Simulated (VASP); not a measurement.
# ZrO2 (Fm-3m) in VASP: further runs

Runs on ZrO2. Level: PBEsol. Tasks: relaxation of cell and atoms.

Everything below comes from runs of VASP 6.6.1. Logs are shortened: lines on timing, memory, paths and dates and some standing lists are left out, and cuts for length are marked.

### Step 1. The cell of the first run

It takes space group Fm-3m (No. 225, cubic). The conventional cell has a = 5.032 Å, b = 5.032 Å, c = 5.032 Å, α = 90.00°, β = 90.00°, γ = 90.00°. Zr (site symmetry m-3m) has 8 O at 2.18 Å within 2.9 Å. O (site symmetry -43m) has 4 Zr at 2.18 Å and 6 O at 2.52 Å within 2.9 Å.

### Step 2. Relaxation of cell and atoms, PBEsol, target pressure 5 GPa, at which the enthalpy is minimised

Contents of INCAR:

```
SYSTEM = ZrO2
  PREC = Accurate
  ENCUT = 600
  EDIFF = 1E-7
  ISMEAR = 0
  SIGMA = 0.02
  LREAL = .FALSE.
  LASPH = .TRUE.
  NELM = 120
  ALGO = Normal
  ISIF = 3
  LWAVE = .FALSE.
  LCHARG = .FALSE.
  GGA = PS
  IBRION = 2
  NSW = 70
  EDIFFG = -0.008
  PSTRESS = 50.0
  GGA_COMPAT = .FALSE.
  NELMIN = 4
```

Contents of KPOINTS:

```
Automatic mesh
0
G
  8 8 8
  0 0 0
```

Contents of POSCAR:

```
ZrO2
1.0
    0.0000000000      2.5160027771      2.5160027771
    2.5160027771      0.0000000000      2.5160027771
    2.5160027771      2.5160027771      0.0000000000
Zr O
1 2
Direct
    0.0000000000      0.0000000000      0.0000000000
    0.2500000000      0.2500000000      0.2500000000
    0.7500000000      0.7500000000      0.7500000000
```

Potentials or basis: VASP PAW PBE potentials, release 64 (Zr_sv, O).

On the command line:

```
$ cat potpaw_PBE.64/Zr_sv/POTCAR potpaw_PBE.64/O/POTCAR > POTCAR
$ mpirun -np 1 vasp_std > vasp.out
```

OUTCAR:

```text
SYSTEM = ZrO2
   PREC = Accurate
   ENCUT = 600
   EDIFF = 1E-7
   ISMEAR = 0
   LREAL = .FALSE.
   LASPH = .TRUE.
   NELM = 120
   ISIF = 3
   GGA = PS
   IBRION = 2
   NSW = 70
   EDIFFG = -0.008
   PSTRESS = 50.0
   NELMIN = 4

 ion  position               nearest neighbor table
   1  0.000  0.000  0.000-   3 2.18   3 2.18   3 2.18   2 2.18   3 2.18   2 2.18   2 2.18   2 2.18

   2  0.250  0.250  0.250-   1 2.18   1 2.18   1 2.18   1 2.18
   3  0.750  0.750  0.750-   1 2.18   1 2.18   1 2.18   1 2.18

  LATTYP: Found a face centered cubic cell.
 ALAT       =     5.0320055542

  Lattice vectors:

 A1 = (   0.0000000000,   2.5160027771,   2.5160027771)
 A2 = (   2.5160027771,   0.0000000000,   2.5160027771)
 A3 = (   2.5160027771,   2.5160027771,   0.0000000000)

Analysis of symmetry for initial positions (statically):
=====================================================================
 Subroutine PRICEL returns:
 Original cell was already a primitive cell.

 Routine SETGRP: Setting up the symmetry group for a
 face centered cubic supercell.

 Subroutine GETGRP returns: Found 48 space group operations
 (whereof 48 operations were pure point group operations)
 out of a pool of 48 trial point group operations.

The static configuration has the point symmetry O_h .

Analysis of symmetry for dynamics (positions and initial velocities):
=====================================================================
 Subroutine PRICEL returns:
 Original cell was already a primitive cell.

 Routine SETGRP: Setting up the symmetry group for a
 face centered cubic supercell.

 Subroutine GETGRP returns: Found 48 space group operations
 (whereof 48 operations were pure point group operations)
 out of a pool of 48 trial point group operations.

The dynamic configuration has the point symmetry O_h .

 Subroutine INISYM returns: Found 48 space group operations
 (whereof 48 operations are pure point group operations),
 and found     1 'primitive' translations

----------------------------------------------------------------------------------------

                                     Primitive cell

  volume of cell :      31.8540

  direct lattice vectors                    reciprocal lattice vectors
     0.000000000  2.516002777  2.516002777    -0.198727921  0.198727921  0.198727921
     2.516002777  0.000000000  2.516002777     0.198727921 -0.198727921  0.198727921
     2.516002777  2.516002777  0.000000000     0.198727921  0.198727921 -0.198727921

  length of vectors
     3.558165250  3.558165250  3.558165250     0.344206855  0.344206855  0.344206855

  position of ions in fractional coordinates (direct lattice)
     0.000000000  0.000000000  0.000000000
     0.250000000  0.250000000  0.250000000
     0.750000000  0.750000000  0.750000000

  ion indices of the primitive-cell ions
   primitive index   ion index
                 1           1
                 2           2
                 3           3

----------------------------------------------------------------------------------------

 KPOINTS: Automatic mesh

Automatic generation of k-mesh.
 Grid dimensions read from file:
 generate k-points for:    8    8    8

 Generating k-lattice:

  Cartesian coordinates                     Fractional coordinates (reciprocal lattice)
    -0.024840990  0.024840990  0.024840990     0.125000000  0.000000000  0.000000000
     0.024840990 -0.024840990  0.024840990     0.000000000  0.125000000  0.000000000
     0.024840990  0.024840990 -0.024840990     0.000000000  0.000000000  0.125000000

  Length of vectors
     0.043025857  0.043025857  0.043025857

  Shift w.r.t. Gamma in fractional coordinates (k-lattice)
     0.000000000  0.000000000  0.000000000

 Subroutine IBZKPT returns following result:
 ===========================================

 Found     29 irreducible k-points:

 Following reciprocal coordinates:
            Coordinates               Weight
  0.000000  0.000000  0.000000      1.000000
  0.125000  0.000000  0.000000      8.000000
  0.250000  0.000000  0.000000      8.000000
  0.375000  0.000000  0.000000      8.000000
  0.500000  0.000000  0.000000      4.000000
  0.125000  0.125000  0.000000      6.000000
[... 16 lines left out ...]
  0.500000  0.250000  0.125000     48.000000
 -0.375000  0.250000  0.125000     24.000000
 [... further k-points ...]
   k-points           NKPTS =     29   k-points in BZ     NKDIM =     29   number of bands    NBANDS=     16
   number of dos      NEDOS =    301   number of ions     NIONS =      3
   total plane-waves  NPLWV =  21952
   dimension x,y,z NGX =    28 NGY =   28 NGZ =   28
   dimension x,y,z NGXF=    56 NGYF=   56 NGZF=   56
   ions per type =               1   2
   NGX,Y,Z   is equivalent  to a cutoff of  13.08, 13.08, 13.08 a.u.
   NGXF,Y,Z  is equivalent  to a cutoff of  26.16, 26.16, 26.16 a.u.
 SYSTEM =  ZrO2
   PREC   = accura    normal or accurate (medium, high low for compatibility)
   ISTART =      0    job   : 0-new  1-cont  2-samecut
   ICHARG =      2    charge: 1-file 2-atom 10-const
   ISPIN  =      1    spin polarized calculation?
   LNONCOLLINEAR =      F non collinear calculations
   LSORBIT =      F    spin-orbit coupling
   LASPH  =      T    aspherical Exc in radial PAW
   ENCUT  =  600.0 eV  44.10 Ry    6.64 a.u.   7.11  7.11  7.11*2*pi/ulx,y,z
   NELM   =    120;   NELMIN=  4; NELMDL= -5     # of ELM steps
   EDIFF  = 0.1E-06   stopping-criterion for ELM
   LREAL  =      F    real-space projection
   EDIFFG = -.8E-02   stopping-criterion for IOM
   NSW    =     70    number of steps for IOM
   IBRION =      2    ionic relax: 0-MD 1-quasi-New 2-CG
   NFREE  =      1    steps in history (QN), initial steepest desc. (CG)
   ISIF   =      3    stress and relaxation
   ISYM   =      2    0-nonsym 1-usesym 2-fastsym
   POTIM  = 0.5000    time-step for ionic-motion
   TEBEG  =    0.0;   TEEND  =   0.0 temperature during run
   PSTRESS=   50.0 pullay stress
   NELECT =      24.0000    total number of electrons
   NUPDOWN=      -1.0000    fix difference up-down
   EMIN   =  10.00;   EMAX   =-10.00  energy-range for DOS
   EFERMI =   0.00;   METHOD = LEGACY
   ISMEAR =     0;   SIGMA  =   0.02  broadening in eV -4-tet -1-fermi 0-gaus
   EFERMI_NEDOS =   21; number of points for ismear=-14 and -15
   IALGO  =     38    algorithm
   IMIX   =      4    mixing-type and parameters
     AMIX     =   0.40;   BMIX     =  1.00
     AMIX_MAG =   1.60;   BMIX_MAG =  1.00
  volume/ion in A,a.u.               =      10.62        71.65
  Fermi-wavevector in a.u.,A,eV,Ry     =   1.489672  2.815073 30.193017  2.219124
  Thomas-Fermi vector in A             =   2.602551
   LORBIT       =      0    0 simple, 1 ext, 2 COOP (PROOUT), +10 PAW based schemes
   GGA     = PS    functional components
   LHFCALC =     F    Hartree Fock is set to
   AEXX    =    0.0000 exact exchange contribution
   IVDW    =     0    specifies the selected vdW correction
   LEPSILON=     F    determine dielectric tensor
   LRPA    =     F    only Hartree local field effects (RPA)
 conjugate gradient relaxation of ions
 non-spin polarized calculation
 Gauss-broadening in eV      SIGMA  =   0.02
  energy-cutoff  :      600.00
  volume of cell :       31.85
 maximum number of plane-waves:      1090
   NGX = 15   NGY = 15   NGZ = 15

--------------------------------------- Ionic step        1  -------------------------------------------

 number of electron      23.9999995 magnetization

 Free energy of the ion-electron system (eV)
  ---------------------------------------------------
  ext. energy  EPLUGINS =         0.00000000
  ---------------------------------------------------
  free energy    TOTEN  =       -29.91693326 eV

  energy without entropy =      -29.91693326  energy(sigma->0) =      -29.91693326

------------------------ aborting loop because EDIFF is reached ----------------------------------------

  FORCE on cell =-STRESS in cart. coord.  units (eV):
  Direction    XX          YY          ZZ          XY          YZ          ZX
  --------------------------------------------------------------------------------------
  -------------------------------------------------------------------------------------
  Total        1.0606252      1.0606252      1.0606252     -0.0000000      0.0000000      0.0000000
  in kB       53.3469011     53.3469011     53.3469011     -0.0000000      0.0000000      0.0000000
  external PRESSURE =       3.3469011 kB  Pullay stress =      50.0000000 kB
[... 63 lines left out ...]
  enthalpy is  TOTEN    =       -28.9227817283 eV   P V=        0.9972778560

--------------------------------------- Ionic step        3  -------------------------------------------

 number of electron      23.9999995 magnetization

 Free energy of the ion-electron system (eV)
  ---------------------------------------------------
  ext. energy  EPLUGINS =         0.00000000
  ---------------------------------------------------
  free energy    TOTEN  =       -29.91817304 eV

  energy without entropy =      -29.91817304  energy(sigma->0) =      -29.91817304

 E-fermi :   7.7208     XC(G=0): -12.2362

 val. band max:        7.4678783387   @ k =   0.5000   0.5000   0.0000
 cond. band min:      10.8363313972   @ k =   0.0000   0.0000   0.0000
 fundamental gap:      3.3684530586
 Fermi energy:         7.7207540539

 k-point     1 :       0.0000    0.0000    0.0000
  band No.  band energies     occupation
      1     -40.3292      2.00000
      2     -18.1950      2.00000
      3     -18.1950      2.00000
      4     -18.1950      2.00000
      5     -10.8318      2.00000
      6      -8.0970      2.00000
[... 8 lines left out ...]
     15      14.0860      0.00000
     16      17.2760      0.00000
[... 420 lines left out ...]
  band No.  band energies     occupation
      1     -40.2624      2.00000
      2     -18.8975      2.00000
      3     -18.5245      2.00000
      4     -18.3251      2.00000
      5      -9.3753      2.00000
      6      -8.6652      2.00000
[... 8 lines left out ...]
     15      13.9097      0.00000
     16      15.0940      0.00000

 [... further k-points ...]

------------------------ aborting loop because EDIFF is reached ----------------------------------------

  FORCE on cell =-STRESS in cart. coord.  units (eV):
  Direction    XX          YY          ZZ          XY          YZ          ZX
  --------------------------------------------------------------------------------------
  -------------------------------------------------------------------------------------
  Total        0.9951714      0.9951714      0.9951714      0.0000000     -0.0000000      0.0000000
  in kB       49.9944008     49.9944008     49.9944008      0.0000000     -0.0000000      0.0000000
  external PRESSURE =      -0.0055992 kB  Pullay stress =      50.0000000 kB
[... 18 lines left out ...]
  FREE ENERGIE OF THE ION-ELECTRON SYSTEM (eV)
  ---------------------------------------------------
  free  energy   TOTEN  =       -29.9181730387 eV

  energy  without entropy=      -29.9181730387  energy(sigma->0) =      -29.91817304

  enthalpy is  TOTEN    =       -28.9228901840 eV   P V=        0.9952828548

 reached required accuracy - stopping structural energy minimisation
```

Run time: 92 s. Hardware: 1 thread of AMD EPYC 7R13, shared host; peak memory 0.17 GiB.

Results:

```yaml
Free_energy: -29.9182 eV
Relaxed_volume: 10.63 Å³/atom
Relaxed_cell: a = 3.560 Å, b = 3.560 Å, c = 3.560 Å, α = 60.00°, β = 60.00°, γ = 60.00°
Space_group_after_relaxing_to_0.1_Å: Fm-3m (No. 225)
Energy_change_on_relaxing_the_run_minimises_the_enthalpy: -0.4 meV/atom
Ionic_steps: 3
Pressure_after_relaxing: 5.0 GPa
Band_gap_on_the_k_mesh: 3.37 eV (least direct gap 3.82 eV)
```

The path:
| step | energy change (eV) | largest force (eV/Å) | pressure (GPa) | volume (Å³) |
| --- | --- | --- | --- | --- |
| 1 | 0.0000 | 0.0000 | 5.33 | 31.85 |
| 2 | -0.0031 | 0.0000 | 4.46 | 31.96 |
| 3 | -0.0012 | 0.0000 | 5.00 | 31.89 |

Final structure:
```
CELL_PARAMETERS angstrom
0.00000 2.51701 2.51701
2.51701 0.00000 2.51701
2.51701 2.51701 0.00000
ATOMIC_POSITIONS crystal
Zr 0.00000 0.00000 0.00000
O 0.25000 0.25000 0.25000
O 0.75000 0.75000 0.75000
```

Levels at points of the mesh, in eV from the valence-band top:
| k point | band 8 | band 9 | band 10 | band 11 | band 12 | band 13 | band 14 | band 15 | band 16 |
| --- | --- | --- | --- | --- | --- | --- | --- | --- | --- |
| (0.00, 0.00, 0.00) | -5.48 | -5.48 | -0.55 | -0.55 | -0.55 | 3.37 | 3.37 | 6.62 | 9.81 |
| (0.50, 0.00, 0.00) | -4.43 | -2.64 | -2.54 | -1.69 | -1.69 | 4.07 | 4.07 | 6.40 | 8.91 |
| (0.50, 0.50, 0.00) | -3.24 | -3.24 | -1.57 | -1.57 | 0.00 | 3.82 | 4.88 | 6.13 | 7.58 |

Caveat: the cell is relaxed towards a set pressure, so the run minimises the enthalpy, not the energy; the PAW data sets were made with another functional, which shifts forces and pressure a little. A k mesh can miss the band edges.

### Step 3. Relaxation of cell and atoms, PBEsol

This run uses another cell than the first one, of 10.99 Å³/atom.

Contents of INCAR:

```
SYSTEM = ZrO2
PREC     = Accurate       ! precision mode
ENCUT    = 600            ! plane-wave cutoff, eV
EDIFF    = 1E-7           ! SCF threshold, eV
ISMEAR   = 0              ! smearing method
SIGMA    = 0.02           ! smearing width, eV
LREAL    = .FALSE.        ! projectors in reciprocal space
LASPH    = .TRUE.         ! aspherical terms in the spheres
NELM     = 120            ! most SCF steps
ALGO     = Normal         ! electronic algorithm
ISIF     = 3              ! what is computed and relaxed
LWAVE    = .FALSE.        ! write WAVECAR
LCHARG   = .FALSE.        ! write CHGCAR
GGA      = PS             ! functional
IBRION   = 2              ! ionic algorithm
NSW      = 100            ! ionic steps
EDIFFG   = -0.005         ! ionic threshold
GGA_COMPAT= .FALSE.      
NELMIN   = 4
```

Contents of KPOINTS:

```
regular mesh
0
G
  8 8 8
  0 0 0
```

Contents of POSCAR:

```
ZrO2
1.0
    0.0000000000      2.5450727058      2.5450727058
    2.5450727058      0.0000000000      2.5450727058
    2.5450727058      2.5450727058      0.0000000000
Zr O
1 2
Direct
    0.0000000000      0.0000000000      0.0000000000
    0.2500000000      0.2500000000      0.2500000000
    0.7500000000      0.7500000000      0.7500000000
```

Potentials or basis: VASP PAW PBE potentials, release 64 (Zr_sv, O).

On the command line:

```
$ cat potpaw_PBE.64/Zr_sv/POTCAR potpaw_PBE.64/O/POTCAR > POTCAR
$ mpirun -np 1 vasp_std > vasp.out
```

Run time: 2.2 min. Hardware: 1 thread of AMD EPYC 7R13, shared host; peak memory 0.18 GiB.

Results (log left out):

```yaml
Free_energy: -29.9308 eV
Relaxed_volume: 10.83 Å³/atom
Relaxed_cell: a = 3.582 Å, b = 3.582 Å, c = 3.582 Å, α = 60.00°, β = 60.00°, γ = 60.00°
Space_group_after_relaxing_to_0.1_Å: Fm-3m (No. 225)
Energy_gained_by_relaxing: 1.8 meV/atom
Ionic_steps: 3
Pressure_after_relaxing: 0.0 GPa
Band_gap_on_the_k_mesh: 3.32 eV (least direct gap 3.76 eV)
```

Step by step:
| step | energy change (eV) | largest force (eV/Å) | pressure (GPa) | volume (Å³) |
| --- | --- | --- | --- | --- |
| 1 | 0.0000 | 0.0000 | -3.57 | 32.97 |
| 2 | 0.0064 | 0.0000 | 5.63 | 31.82 |
| 3 | -0.0053 | 0.0000 | -0.02 | 32.50 |

Final structure:
```xyz
3
Lattice="0.0000 2.5329 2.5329 2.5329 0.0000 2.5329 2.5329 2.5329 0.0000" Properties=species:S:1:pos:R:3 pbc="T T T"
Zr    0.0000    0.0000    0.0000
O     1.2664    1.2664    1.2664
O     3.7993    3.7993    3.7993
```

Levels at points of the mesh, in eV from the valence-band top:
```
           k point  band 10  band 11  band 12  band 13  band 14  band 15
(0.00, 0.00, 0.00)    -0.55    -0.55    -0.55     3.32     3.32     6.48
(0.50, 0.00, 0.00)    -2.52    -1.67    -1.67     4.00     4.00     6.22
(0.50, 0.50, 0.00)    -1.54    -1.54     0.00     3.76     4.78     5.96
```

Caveat: the PAW data sets were made with another functional, which shifts forces and pressure a little.
